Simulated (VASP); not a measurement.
# Mg2CdN2 (P-3m1) in VASP: single point with revPBE+D3(BJ)

Aim: the single point of Mg2CdN2 with revPBE+D3(BJ).

Program: VASP 6.6.1. These are calculated values, not measurements. Logs are shortened: lines on timing, memory, paths and dates and some standing lists are left out, and cuts for length are marked.

### Step 1. The cell of the first run

The structure is trigonal, space group P-3m1 (No. 164). Conventional cell: a = 3.553 Å, b = 3.553 Å, c = 5.984 Å, α = 90.00°, β = 90.00°, γ = 120.00°. Within 2.8 Å of Mg (site symmetry 3m) lie 4 N at 2.10 to 2.28 Å and 3 Mg at 2.75 Å. Cd (site symmetry -3m) has 6 N at 2.62 Å and 6 Mg at 2.92 Å and 6 Cd at 3.55 Å within 3.6 Å. N (site symmetry 3m) has 4 Mg at 2.10 to 2.28 Å and 3 Cd at 2.62 Å within 2.8 Å.

### Step 2. Single point, revPBE+D3(BJ)

POSCAR

```
Mg2CdN2
1.0
    3.5528825911      0.0000000000      0.0000000000
   -1.7764412955      3.0768865806      0.0000000000
    0.0000000000      0.0000000000      5.9838310064
Mg Cd N
2 1 2
Direct
    0.6666666667      0.3333333333      0.1534420000
    0.3333333333      0.6666666667      0.8465580000
    0.0000000000      0.0000000000      0.5000000000
    0.6666666667      0.3333333333      0.7722310000
    0.3333333333      0.6666666667      0.2277690000
```

INCAR.step1

```
SYSTEM = Mg2CdN2
PREC     = Accurate       ! precision mode
ENCUT    = 520            ! plane-wave cutoff, eV
EDIFF    = 1E-6           ! SCF threshold, eV
ISMEAR   = 0              ! smearing method
SIGMA    = 0.1            ! smearing width, eV
LREAL    = .False.        ! projectors in reciprocal space
LASPH    = .True.         ! aspherical terms in the spheres
NELM     = 120            ! most SCF steps
ALGO     = Normal         ! electronic algorithm
ISIF     = 2              ! what is computed and relaxed
LWAVE    = .False.        ! write WAVECAR
LCHARG   = .True.         ! write CHGCAR
GGA      = RE             ! functional
IVDW     = 12             ! dispersion correction
NBANDS   = 21             ! bands
GGA_COMPAT= .False.      
NEDOS    = 2001           ! points of the DOS
LORBIT   = 11             ! projections on sites
```

KPOINTS.step1

```
Automatic mesh
0
Gamma
  6 6 4
  0 0 0
```

INCAR.step2

```
SYSTEM = Mg2CdN2
PREC     = Accurate       ! precision mode
ENCUT    = 520            ! plane-wave cutoff, eV
EDIFF    = 1E-6           ! SCF threshold, eV
ISMEAR   = -5             ! smearing method
SIGMA    = 0.1            ! smearing width, eV
LREAL    = .False.        ! projectors in reciprocal space
LASPH    = .True.         ! aspherical terms in the spheres
NELM     = 120            ! most SCF steps
ALGO     = Normal         ! electronic algorithm
ISIF     = 2              ! what is computed and relaxed
LWAVE    = .False.        ! write WAVECAR
LCHARG   = .False.        ! write CHGCAR
GGA      = RE             ! functional
IVDW     = 12             ! dispersion correction
LORBIT   = 11             ! projections on sites
NBANDS   = 21             ! bands
NEDOS    = 2001           ! points of the DOS
ICHARG   = 11             ! starting density
GGA_COMPAT= .False.
```

KPOINTS.step2

```
Automatic mesh
0
Gamma
  9 9 6
  0 0 0
```

Potentials or basis: VASP PAW PBE potentials, release 64 (Mg, Cd, N).

The run is started by

```console
$ cat potpaw_PBE.64/Mg/POTCAR potpaw_PBE.64/Cd/POTCAR potpaw_PBE.64/N/POTCAR > POTCAR
$ cp INCAR.step1 INCAR
$ cp KPOINTS.step1 KPOINTS
$ mpirun -np 1 vasp_std > vasp.out
$ cp INCAR.step2 INCAR
$ cp KPOINTS.step2 KPOINTS
$ mpirun -np 1 vasp_std > vasp.out
```

OUTCAR:

```text
SYSTEM = Mg2CdN2
   PREC = Accurate
   ENCUT = 520
   EDIFF = 1E-6
   ISMEAR = -5
   LREAL = .False.
   LASPH = .True.
   NELM = 120
   ISIF = 2
   GGA = RE
   IVDW = 12
   LORBIT = 11
   ICHARG = 11
 IVDW          = 12

 ion  position               nearest neighbor table
   1  0.667  0.333  0.153-   5 2.10   5 2.10   5 2.10   4 2.28   2 2.75   2 2.75   2 2.75   3 2.92
                             3 2.92   3 2.92
   2  0.333  0.667  0.847-   4 2.10   4 2.10   4 2.10   5 2.28   1 2.75   1 2.75   1 2.75   3 2.92
                             3 2.92   3 2.92
   3  0.000  0.000  0.500-   4 2.62   5 2.62   4 2.62   5 2.62   4 2.62   5 2.62   1 2.92   2 2.92
                             2 2.92   1 2.92   1 2.92   2 2.92
   4  0.667  0.333  0.772-   2 2.10   2 2.10   2 2.10   1 2.28   3 2.62   3 2.62   3 2.62
   5  0.333  0.667  0.228-   1 2.10   1 2.10   1 2.10   2 2.28   3 2.62   3 2.62   3 2.62

  LATTYP: Found a hexagonal cell.
 ALAT       =     3.5528825911
 C/A-ratio  =     1.6842186177

  Lattice vectors:

 A1 = (   3.5528825911,   0.0000000000,   0.0000000000)
 A2 = (  -1.7764412955,   3.0768865806,   0.0000000000)
 A3 = (   0.0000000000,   0.0000000000,   5.9838310064)

Analysis of symmetry for initial positions (statically):
=====================================================================
 Subroutine PRICEL returns:
 Original cell was already a primitive cell.

 Routine SETGRP: Setting up the symmetry group for a
 hexagonal supercell.

 Subroutine GETGRP returns: Found 12 space group operations
 (whereof 12 operations were pure point group operations)
 out of a pool of 24 trial point group operations.

The static configuration has the point symmetry D_3d.

Analysis of symmetry for dynamics (positions and initial velocities):
=====================================================================
 Subroutine PRICEL returns:
 Original cell was already a primitive cell.

 Routine SETGRP: Setting up the symmetry group for a
 hexagonal supercell.

 Subroutine GETGRP returns: Found 12 space group operations
 (whereof 12 operations were pure point group operations)
 out of a pool of 24 trial point group operations.

The dynamic configuration has the point symmetry D_3d.

 Subroutine INISYM returns: Found 12 space group operations
 (whereof 12 operations are pure point group operations),
 and found     1 'primitive' translations

----------------------------------------------------------------------------------------

                                     Primitive cell

  volume of cell :      65.4141

  direct lattice vectors                    reciprocal lattice vectors
     3.552882591  0.000000000  0.000000000     0.281461595  0.162501927  0.000000000
    -1.776441295  3.076886581  0.000000000     0.000000000  0.325003855  0.000000000
     0.000000000  0.000000000  5.983831006     0.000000000  0.000000000  0.167117019

  length of vectors
     3.552882591  3.552882591  5.983831006     0.325003855  0.325003855  0.167117019

  position of ions in fractional coordinates (direct lattice)
     0.666666667  0.333333333  0.153442000
     0.333333333  0.666666667  0.846558000
     0.000000000  0.000000000  0.500000000
     0.666666667  0.333333333  0.772231000
     0.333333333  0.666666667  0.227769000

  ion indices of the primitive-cell ions
   primitive index   ion index
                 1           1
                 2           2
                 3           3
                 4           4
                 5           5

----------------------------------------------------------------------------------------

 KPOINTS: Automatic mesh

Automatic generation of k-mesh.
 Grid dimensions read from file:
 generate k-points for:    9    9    6

 Generating k-lattice:

  Cartesian coordinates                     Fractional coordinates (reciprocal lattice)
     0.031273511  0.018055770  0.000000000     0.111111111  0.000000000  0.000000000
     0.000000000  0.036111539  0.000000000     0.000000000  0.111111111  0.000000000
     0.000000000  0.000000000  0.027852837     0.000000000  0.000000000  0.166666667

  Length of vectors
     0.036111539  0.036111539  0.027852837

  Shift w.r.t. Gamma in fractional coordinates (k-lattice)
     0.000000000  0.000000000  0.000000000

 TETIRR: Found    674 inequivalent tetrahedra from     2916

 Subroutine IBZKPT returns following result:
 ===========================================

 Found     62 irreducible k-points:

 Following reciprocal coordinates:
            Coordinates               Weight
  0.000000  0.000000  0.000000      1.000000
  0.111111 -0.000000  0.000000      6.000000
  0.222222  0.000000  0.000000      6.000000
  0.333333 -0.000000  0.000000      6.000000
  0.444444  0.000000  0.000000      6.000000
  0.111111  0.111111  0.000000      6.000000
[... 16 lines left out ...]
  0.222222  0.111111  0.166667     12.000000
 -0.111111  0.333333  0.166667     12.000000
 [... further k-points ...]
   k-points           NKPTS =     62   k-points in BZ     NKDIM =     62   number of bands    NBANDS=     21
   number of dos      NEDOS =   2001   number of ions     NIONS =      5
   total plane-waves  NPLWV =  37632
   dimension x,y,z NGX =    28 NGY =   28 NGZ =   48
   dimension x,y,z NGXF=    56 NGYF=   56 NGZF=   96
   ions per type =               2   1   2
   NGX,Y,Z   is equivalent  to a cutoff of  13.10, 13.10, 13.34 a.u.
   NGXF,Y,Z  is equivalent  to a cutoff of  26.20, 26.20, 26.67 a.u.
 SYSTEM =  Mg2CdN2
   PREC   = accura    normal or accurate (medium, high low for compatibility)
   ISTART =      0    job   : 0-new  1-cont  2-samecut
   ICHARG =     11    charge: 1-file 2-atom 10-const
   ISPIN  =      1    spin polarized calculation?
   LNONCOLLINEAR =      F non collinear calculations
   LSORBIT =      F    spin-orbit coupling
   LASPH  =      T    aspherical Exc in radial PAW
   ENCUT  =  520.0 eV  38.22 Ry    6.18 a.u.   6.61  6.61 11.13*2*pi/ulx,y,z
   NELM   =    120;   NELMIN=  2; NELMDL=  0     # of ELM steps
   EDIFF  = 0.1E-05   stopping-criterion for ELM
   LREAL  =      F    real-space projection
   EDIFFG = 0.1E-04   stopping-criterion for IOM
   NSW    =      0    number of steps for IOM
   IBRION =     -1    ionic relax: 0-MD 1-quasi-New 2-CG
   NFREE  =      0    steps in history (QN), initial steepest desc. (CG)
   ISIF   =      2    stress and relaxation
   ISYM   =      2    0-nonsym 1-usesym 2-fastsym
   POTIM  = 0.5000    time-step for ionic-motion
   TEBEG  =    0.0;   TEEND  =   0.0 temperature during run
   PSTRESS=    0.0 pullay stress
   NELECT =      26.0000    total number of electrons
   NUPDOWN=      -1.0000    fix difference up-down
   EMIN   =  10.00;   EMAX   =-10.00  energy-range for DOS
   EFERMI =   0.00;   METHOD = LEGACY
   ISMEAR =    -5;   SIGMA  =   0.10  broadening in eV -4-tet -1-fermi 0-gaus
   EFERMI_NEDOS =   21; number of points for ismear=-14 and -15
   IALGO  =     38    algorithm
   IMIX   =      4    mixing-type and parameters
     AMIX     =   0.40;   BMIX     =  1.00
     AMIX_MAG =   1.60;   BMIX_MAG =  1.00
  volume/ion in A,a.u.               =      13.08        88.29
  Fermi-wavevector in a.u.,A,eV,Ry     =   1.203674  2.274613 19.712530  1.448830
  Thomas-Fermi vector in A             =   2.339420
   LORBIT       =     11    0 simple, 1 ext, 2 COOP (PROOUT), +10 PAW based schemes
   GGA     = RE    functional components
   LHFCALC =     F    Hartree Fock is set to
   AEXX    =    0.0000 exact exchange contribution
   IVDW    =    12    specifies the selected vdW correction
   LEPSILON=     F    determine dielectric tensor
   LRPA    =     F    only Hartree local field effects (RPA)
 non-spin polarized calculation
 Fermi weights with tetrahedron method with Bloechl corrections
  energy-cutoff  :      520.00
  volume of cell :       65.41
 maximum number of plane-waves:      1798
 NGX is ok and might be reduce to    28

 number of electron      26.0000004 magnetization

 Free energy of the ion-electron system (eV)
  ---------------------------------------------------
  ext. energy  EPLUGINS =         0.00000000
  ---------------------------------------------------
  free energy    TOTEN  =       -20.17605484 eV

  energy without entropy =      -20.17605484  energy(sigma->0) =      -20.17605484

 E-fermi :   2.9356     XC(G=0): -10.5069

 val. band max:        2.9312037994   @ k =   0.1111   0.1111   0.0000
 cond. band min:       3.2548600392   @ k =   0.0000   0.0000   0.0000
 fundamental gap:      0.3236562398
 Fermi energy:         2.9355915429

 k-point     1 :       0.0000    0.0000    0.0000
  band No.  band energies     occupation
      1     -10.3576      2.00000
      2      -9.3413      2.00000
      3      -4.8350      2.00000
      4      -4.7075      2.00000
      5      -4.7075      2.00000
      6      -4.5325      2.00000
[... 13 lines left out ...]
     20      14.8248      0.00000
     21      14.8345      0.00000

 k-point     2 :       0.1111   -0.0000    0.0000
  band No.  band energies     occupation
      1     -10.2644      2.00000
      2      -9.3163      2.00000
      3      -4.7997      2.00000
      4      -4.7133      2.00000
      5      -4.6637      2.00000
      6      -4.5464      2.00000
[... 13 lines left out ...]
     20      13.9057      0.00000
     21      14.2189      0.00000
[... 487 lines left out ...]
      5      -4.6175      2.00000
      6      -4.4877      2.00000
[... 13 lines left out ...]
     20      12.6688      0.00000
     21      13.7049      0.00000

 k-point    24 :      -0.1111    0.3333    0.1667
  band No.  band energies     occupation
      1      -9.7552      2.00000
      2      -9.2606      2.00000
      3      -4.8004      2.00000
      4      -4.6659      2.00000
      5      -4.6184      2.00000
      6      -4.4772      2.00000
[... 13 lines left out ...]
     20      12.5151      0.00000
     21      13.7674      0.00000

 [... further k-points ...]

------------------------ aborting loop because EDIFF is reached ----------------------------------------

 Edisp (eV)   -3.04753

 E8    (eV) :    -2.0574

  FORCE on cell =-STRESS in cart. coord.  units (eV):
  Direction    XX          YY          ZZ          XY          YZ          ZX
  --------------------------------------------------------------------------------------
  -------------------------------------------------------------------------------------
  Total      -2.19258    -2.19258    -2.30465    -0.00000    -0.00000     0.00000
  in kB     -53.70238   -53.70238   -56.44736    -0.00000    -0.00000     0.00000
  external pressure =      -54.62 kB  Pullay stress =        0.00 kB

 VOLUME and BASIS-vectors are now :
 -----------------------------------------------------------------------------
  energy-cutoff  :      520.00
  volume of cell :       65.41
      direct lattice vectors                 reciprocal lattice vectors
     3.552882591  0.000000000  0.000000000     0.281461595  0.162501927  0.000000000
    -1.776441295  3.076886581  0.000000000     0.000000000  0.325003855  0.000000000
     0.000000000  0.000000000  5.983831006     0.000000000  0.000000000  0.167117019

 POSITION                                       TOTAL-FORCE (eV/Angst)
 -----------------------------------------------------------------------------------
      1.77644      1.02563      0.91817        -0.000000     -0.000000      0.002372
     -0.00000      2.05126      5.06566        -0.000000      0.000000     -0.002372
      0.00000      0.00000      2.99192        -0.000000      0.000000      0.000000
      1.77644      1.02563      4.62090         0.000000      0.000000      0.009079
     -0.00000      2.05126      1.36293        -0.000000     -0.000000     -0.009079
 -----------------------------------------------------------------------------------
    total drift:                                0.000000     -0.000000     -0.000000

  FREE ENERGIE OF THE ION-ELECTRON SYSTEM (eV)
  ---------------------------------------------------
  free  energy   TOTEN  =       -23.2235829617 eV

  energy  without entropy=      -23.2235829617  energy(sigma->0) =      -23.22358296

 total charge

# of ion       s       p       d       tot
------------------------------------------
    1        0.181   0.187   0.065   0.433
    2        0.181   0.187   0.065   0.433
    3        0.391   0.256   9.592  10.239
    4        1.250   2.384   0.000   3.634
    5        1.250   2.384   0.000   3.634
--------------------------------------------------
tot          3.253   5.399   9.722  18.373
```

Run time: 94 s. Hardware: 1 thread of Intel Xeon 8481C, shared host; peak memory 0.25 GiB.

Results:

```
Valence electrons inside the program's atomic spheres : Mg 0.43; Cd 10.24; N 3.63
Dispersion energy per atom                            : -0.610 eV
```

Levels at points of the mesh, in eV from the valence-band top:
| k point | band 10 | band 11 | band 12 | band 13 | band 14 | band 15 | band 16 | band 17 |
| --- | --- | --- | --- | --- | --- | --- | --- | --- |
| (0.00, 0.00, 0.00) | -0.39 | -0.39 | -0.38 | -0.38 | 0.32 | 4.23 | 6.92 | 9.07 |
| (0.00, 0.00, 0.50) | -0.62 | -0.62 | -0.13 | -0.13 | 2.96 | 2.97 | 7.68 | 8.97 |

Caveat: the PAW data sets were made with another functional, which shifts forces and pressure a little.
